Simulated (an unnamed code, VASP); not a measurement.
**Yb: VASP beside the unnamed code**

Contents of INCAR:

```
  AGGAC = 1.0
  AGGAX = 1.0
  ALDAC = 0.0
  ALDAX = 1.0
  ALGO = Normal
  EDIFF = 1E-6
  ENCUT = 520
  GGA = B5
  ISIF = 2
  ISMEAR = -1
  LASPH = True
  LCHARG = False
  LREAL = False
  LWAVE = False
  NBANDS = 31
  NELM = 100
  PREC = Accurate
  SIGMA = 0.1
```

KPOINTS

```
k-points
0
Gamma
  7 7 7
```

File POSCAR:

```
Yb
1.0
    0.0000000000      4.7410790233      4.7410790233
    4.7410790233      0.0000000000      4.7410790233
    4.7410790233      4.7410790233      0.0000000000
Yb
2
Direct
    0.1250000000      0.1250000000      0.1250000000
    0.8750000000      0.8750000000      0.8750000000
```

Input for the unnamed code:

```yaml
crystal:
  lattice:
    - [0.0, 4.7410790233, 4.7410790233]
    - [4.7410790233, 0.0, 4.7410790233]
    - [4.7410790233, 4.7410790233, 0.0]
  atoms:
    - { symbol: Yb, position: [0.125, 0.125, 0.125] }
    - { symbol: Yb, position: [0.875, 0.875, 0.875] }
hamiltonian:
  xc: blyp
  pseudopotentials:
    kind: paw
    paw:
      Yb: "pseudopotentials/Yb.paw"
basis:
  ecutwfc: 420
  fft_grid_basis: typed
kpoints:
  mp_grid: { grid: [7, 7, 7], shift: [0, 0, 0] }
magnetization:
  spin_polarized: false
scf:
  occupations: { method: fermi_dirac, width: 0.1 }
  lower_state_search: "off"
output:
  stress: true
  write_density: true
  write_potential: true
  elf: true
  volumetric_format: npy
```

Alike in both runs: task single point; functional BLYP; k mesh 7 × 7 × 7; occupations fermi-dirac, width 0.1 eV; no spin polarisation.

|  | VASP | unnamed code |
| --- | --- | --- |
| version | VASP 6.6.1 | unnamed code |
| potentials or method | VASP PAW PBE potentials, release 64 (Yb) | plane waves (420 eV) with PAW, scalar-relativistic |
| plane-wave cutoff (eV) | 520 | 420 |
| valence electrons in the cell | 48 | 48 |

The unnamed code gave:

```
pressure (GPa) : -0.1
```

Which values does VASP return?

Pressure (GPa): -0.5.

VASP's potentials were made for PBE, not for BLYP. With one functional, cell and mesh, what is left measures potentials, basis and numerics.

Spin-orbit coupling is off throughout.
